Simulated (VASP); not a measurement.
Wanted: the native input for a VASP 6.6.1 run.

* Task: relaxation of cell and atoms
* Functional: PBE
* Dispersion: D3(BJ)
* Potentials or basis: VASP PAW PBE potentials, release 64 (Al, As)
* Cutoff: 500 eV
* k mesh: 6 × 6 × 6
* Occupations: gaussian, width 0.01 eV
* Spin: no spin polarisation
* Dipole correction: no
* Further INCAR settings: ALGO = Normal; EDIFF = 1e-07; IBRION = 2; EDIFFG = -0.01; NSW = 100; ISIF = 3

The structure of AlAs lies in POSCAR:

```
AlAs
1.0
    0.0000000000      2.8304000000      2.8304000000
    2.8304000000      0.0000000000      2.8304000000
    2.8304000000      2.8304000000      0.0000000000
Al As
1 1
Direct
    0.0000000000      0.0000000000      0.0000000000
    0.7500000000      0.7500000000      0.7500000000
```

These files were run (other wordings do the same):

INCAR

```
ALGO = Normal
EDIFF = 1E-7
EDIFFG = -0.01
ENCUT = 500
GGA = PE
GGA_COMPAT = F
IBRION = 2
ISIF = 3
ISMEAR = 0
IVDW = 12
LASPH = T
LCHARG = F
LREAL = F
LWAVE = F
NELM = 120
NELMIN = 4
NSW = 100
PREC = Accurate
SIGMA = 0.01
```

KPOINTS

```
k-points
0
Gamma
  6 6 6
```

Potentials or basis: VASP PAW PBE potentials, release 64 (Al, As).

Launch:

```bash
$ cat potpaw_PBE.64/Al/POTCAR potpaw_PBE.64/As/POTCAR > POTCAR
$ mpirun -np 1 vasp_std > vasp.out
```

It gave:

| Item | Value |
| --- | --- |
| Relaxed volume | 22.78 Å³/atom |
| Relaxed cell | a = 4.009 Å, b = 4.009 Å, c = 4.009 Å, α = 60.00°, β = 60.00°, γ = 60.00° |
| Space group after relaxing (to 0.1 Å) | F-43m (No. 216) |
| Energy gained by relaxing | 0.1 meV/atom |
| Ionic steps | 3 |
| Pressure after relaxing | 0.0 GPa |
| Band gap on the k mesh | 1.44 eV (least direct gap 2.02 eV) |
| Dispersion energy per atom | -0.316 eV |

It took 31 s on 1 thread of Intel Xeon 8259CL (shared host), peak memory 0.18 GiB.
